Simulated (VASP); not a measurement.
# Ca: single point with r2SCAN

Crystal: Ca.

```xyz
3
Lattice="6.2488 0.0000 0.0000 -3.1244 5.4116 0.0000 0.0000 0.0000 3.7135" Properties=species:S:1:pos:R:3 pbc="T T T"
Ca    0.0000    0.0000    0.0000
Ca    0.0000    3.6077    1.8568
Ca    3.1244    1.8039    1.8568
```

This isn't the form of Ca at room conditions, which is fcc.

```json
{
 "Program": "VASP 6.6.1",
 "Task": "single point",
 "Functional": "r2SCAN",
 "Potentials or basis": "VASP PAW PBE potentials, release 64 (Ca_sv)",
 "Cutoff": "550 eV",
 "k mesh": "7 × 7 × 10",
 "Occupations": "fermi-dirac, width 0.1 eV",
 "Spin": "no spin polarisation"
}
```

```json
{
  "Pressure": "0.8 GPa",
  "Band gap on the k mesh": "zero (bands 15 and 16 overlap by 0.50 eV)"
}
```

Levels at points of the mesh, in eV from the Fermi level:
| k point | band 13 | band 14 | band 15 | band 16 | band 17 | band 18 |
| --- | --- | --- | --- | --- | --- | --- |
| (0.00, 0.00, 0.00) | -4.32 | 0.12 | 0.12 | 0.17 | 0.17 | 0.27 |
| (0.00, 0.00, 0.50) | -1.52 | -1.28 | 0.33 | 0.33 | 0.49 | 0.49 |

Run time: 12 min on 1 thread of Oxide Virtual Turin-like Processor, with other jobs on the host, peak memory 0.29 GiB.

Caveat: the PAW data sets were made with another functional, which shifts forces and pressure a little.
